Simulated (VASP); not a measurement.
# CaSb2Au2 in VASP: single point with PBE

Aim: the single point of CaSb2Au2 with PBE.

Program: VASP 6.6.1. These are calculated values, not measurements. Logs are shortened: lines on timing, memory, paths and dates and some standing lists are left out, and cuts for length are marked.

### 1 The cell of the first run

The typed cell holds 5 atoms: a = 4.489 Å, b = 4.489 Å, c = 7.545 Å, α = 90.00°, β = 90.00°, γ = 120.00°.

### 2 Single point, PBE

Input file INCAR:

```
SYSTEM = CaSb2Au2
PREC = Accurate
ENCUT = 520
EDIFF = 1E-6
ISMEAR = -1
SIGMA = 0.1
LREAL = .FALSE.
LASPH = .TRUE.
NELM = 80
ALGO = Normal
ISIF = 2
LWAVE = .FALSE.
LCHARG = .TRUE.
GGA = PE
LELF = .TRUE.
LVHAR = .TRUE.
NBANDS = 29
```

Input file KPOINTS:

```
Automatic mesh
0
G
  9 9 5
  0 0 0
```

Input file POSCAR:

```
CaSb2Au2
1.0
    4.4894330000      0.0000000000      0.0000000000
   -2.2447170000      3.8879640000      0.0000000000
    0.0000000000      0.0000000000      7.5454020000
Au Ca Sb
2 1 2
Direct
    0.3333000000      0.6667000000      0.6307000000
    0.6667000000      0.3333000000      0.3693000000
    0.0000000000      0.0000000000      0.0000000000
    0.3333000000      0.6667000000      0.2571000000
    0.6667000000      0.3333000000      0.7429000000
```

Potentials or basis: VASP PAW PBE potentials, release 64 (Au, Ca_sv, Sb).

Run with:

```sh
$ cat potpaw_PBE.64/Au/POTCAR potpaw_PBE.64/Ca_sv/POTCAR potpaw_PBE.64/Sb/POTCAR > POTCAR
$ mpirun -np 1 vasp_std > vasp.out
```

OUTCAR:

```text
SYSTEM = CaSb2Au2
   PREC = Accurate
   ENCUT = 520
   EDIFF = 1E-6
   ISMEAR = -1
   LREAL = .FALSE.
   LASPH = .TRUE.
   NELM = 80
   ISIF = 2
   GGA = PE

 ion  position               nearest neighbor table
   1  0.333  0.667  0.631-   5 2.73   5 2.73   5 2.73   4 2.82   2 3.26   2 3.26   2 3.26
   2  0.667  0.333  0.369-   4 2.73   4 2.73   4 2.73   5 2.82   1 3.26   1 3.26   1 3.26
   3  0.000  0.000  0.000-   4 3.24   5 3.24   5 3.24   4 3.24   5 3.24   4 3.24
   4  0.333  0.667  0.257-   2 2.73   2 2.73   2 2.73   1 2.82   3 3.24   3 3.24   3 3.24
   5  0.667  0.333  0.743-   1 2.73   1 2.73   1 2.73   2 2.82   3 3.24   3 3.24   3 3.24

  LATTYP: Found a hexagonal cell.
 ALAT       =     4.4894330000
 C/A-ratio  =     1.6807026633

  Lattice vectors:

 A1 = (   4.4894330000,   0.0000000000,   0.0000000000)
 A2 = (  -2.2447170000,   3.8879640000,   0.0000000000)
 A3 = (   0.0000000000,   0.0000000000,   7.5454020000)

Analysis of symmetry for initial positions (statically):
=====================================================================
 Subroutine PRICEL returns:
 Original cell was already a primitive cell.

 Routine SETGRP: Setting up the symmetry group for a
 hexagonal supercell.

 Subroutine GETGRP returns: Found  4 space group operations
 (whereof  4 operations were pure point group operations)
 out of a pool of 24 trial point group operations.

The static configuration has the point symmetry C_2h.

Analysis of symmetry for dynamics (positions and initial velocities):
=====================================================================
 Subroutine PRICEL returns:
 Original cell was already a primitive cell.

 Routine SETGRP: Setting up the symmetry group for a
 hexagonal supercell.

 Subroutine GETGRP returns: Found  4 space group operations
 (whereof  4 operations were pure point group operations)
 out of a pool of 24 trial point group operations.

The dynamic configuration has the point symmetry C_2h.

 Subroutine INISYM returns: Found  4 space group operations
 (whereof  4 operations are pure point group operations),
 and found     1 'primitive' translations

----------------------------------------------------------------------------------------

                                     Primitive cell

  volume of cell :     131.7031

[... 93 lines left out ...]
   NELM   =     80;   NELMIN=  2; NELMDL= -5     # of ELM steps
   EDIFF  = 0.1E-05   stopping-criterion for ELM
   LREAL  =      F    real-space projection
   EDIFFG = 0.1E-04   stopping-criterion for IOM
   NSW    =      0    number of steps for IOM
   IBRION =     -1    ionic relax: 0-MD 1-quasi-New 2-CG
   NFREE  =      0    steps in history (QN), initial steepest desc. (CG)
   ISIF   =      2    stress and relaxation
   ISYM   =      2    0-nonsym 1-usesym 2-fastsym
   POTIM  = 0.5000    time-step for ionic-motion
   TEBEG  =    0.0;   TEEND  =   0.0 temperature during run
   PSTRESS=    0.0 pullay stress
   NELECT =      42.0000    total number of electrons
   NUPDOWN=      -1.0000    fix difference up-down
   EMIN   =  10.00;   EMAX   =-10.00  energy-range for DOS
   EFERMI =   0.00;   METHOD = LEGACY
   ISMEAR =    -1;   SIGMA  =   0.10  broadening in eV -4-tet -1-fermi 0-gaus
   EFERMI_NEDOS =   21; number of points for ismear=-14 and -15
   IALGO  =     38    algorithm
   IMIX   =      4    mixing-type and parameters
     AMIX     =   0.40;   BMIX     =  1.00
     AMIX_MAG =   1.60;   BMIX_MAG =  1.00
  volume/ion in A,a.u.               =      26.34       177.76
  Fermi-wavevector in a.u.,A,eV,Ry     =   1.118474  2.113609 17.020672  1.250984
  Thomas-Fermi vector in A             =   2.255105
   LORBIT       =      0    0 simple, 1 ext, 2 COOP (PROOUT), +10 PAW based schemes
   GGA     = PE    functional components
   LHFCALC =     F    Hartree Fock is set to
   AEXX    =    0.0000 exact exchange contribution
   IVDW    =     0    specifies the selected vdW correction
   LEPSILON=     F    determine dielectric tensor
   LRPA    =     F    only Hartree local field effects (RPA)
 non-spin polarized calculation
  energy-cutoff  :      520.00
  volume of cell :      131.70
 maximum number of plane-waves:      3571
 NGX is ok and might be reduce to    36

 number of electron      42.0000004 magnetization

 Free energy of the ion-electron system (eV)
  ---------------------------------------------------
  ext. energy  EPLUGINS =         0.00000000
  ---------------------------------------------------
  free energy    TOTEN  =       -18.36894138 eV

  energy without entropy =      -18.25383136  energy(sigma->0) =      -18.31138637

 E-fermi :   6.0483     XC(G=0):  -9.8895

 val. band max:        6.0482554828   @ k =   0.2222  -0.4444   0.2000
 cond. band min:       6.0482837556   @ k =   0.2222   0.2222   0.2000
 fundamental gap:      0.0000282728
 Fermi energy:         6.0482688703

 k-point     1 :       0.0000    0.0000    0.0000
  band No.  band energies     occupation
      1     -35.3604      2.00000
      2     -16.4032      2.00000
      3     -16.3604      2.00000
      4     -16.3604      2.00000
      5      -4.8147      2.00000
      6      -3.7882      2.00000
[... 757 lines left out ...]
     28      10.0700      0.00000
     29      11.4024      0.00000

 [... further k-points ...]

------------------------ aborting loop because EDIFF is reached ----------------------------------------

  FORCE on cell =-STRESS in cart. coord.  units (eV):
  Direction    XX          YY          ZZ          XY          YZ          ZX
  --------------------------------------------------------------------------------------
  -------------------------------------------------------------------------------------
  Total        1.4442254      1.4499836      0.2210220      0.0049860      0.0014448     -0.0025024
  in kB       17.5690967     17.6391461      2.6887478      0.0606546      0.0175756     -0.0304418
  external PRESSURE =      12.6323302 kB  Pullay stress =       0.0000000 kB

 VOLUME and BASIS-vectors are now :
 -----------------------------------------------------------------------------
  energy-cutoff  :      520.00
  volume of cell :      131.70
      direct lattice vectors                 reciprocal lattice vectors
     4.489433000  0.000000000  0.000000000     0.222745278  0.128602042  0.000000000
    -2.244717000  3.887964000  0.000000000     0.000000000  0.257204028  0.000000000
     0.000000000  0.000000000  7.545402000     0.000000000  0.000000000  0.132531043

 POSITION                                       TOTAL-FORCE (eV/Angst)
 -----------------------------------------------------------------------------------
     -0.00022      2.59211      4.75889         0.002119     -0.001224      0.138835
      2.24494      1.29586      2.78652        -0.002119      0.001224     -0.138835
      0.00000      0.00000      0.00000         0.000000      0.000000      0.000000
     -0.00022      2.59211      1.93992         0.002517     -0.001453     -0.029839
      2.24494      1.29586      5.60548        -0.002517      0.001453      0.029839
 -----------------------------------------------------------------------------------
    total drift:                                0.000000      0.000000      0.000000

  FREE ENERGIE OF THE ION-ELECTRON SYSTEM (eV)
  ---------------------------------------------------
  free  energy   TOTEN  =       -18.3689413836 eV

  energy  without entropy=      -18.2538313565  energy(sigma->0) =      -18.31138637
```

Wall time 9 min (1 thread of Intel Xeon 8481C, shared host); peak memory 0.58 GiB.

What came out:

```
Free energy            : -18.3689 eV
Pressure               : 1.3 GPa
Largest force          : 0.139 eV/Å
Band gap on the k mesh : zero (bands 21 and 22 overlap by 2.27 eV)
```

Forces in eV/Å, atoms in the order of the input:
```
Au   0.002 -0.001  0.139
Au  -0.002  0.001 -0.139
Ca   0.000  0.000  0.000
Sb   0.003 -0.001 -0.030
Sb  -0.003  0.001  0.030
```

Caveat: spin-orbit coupling is left out, which moves the levels of the heavy elements.
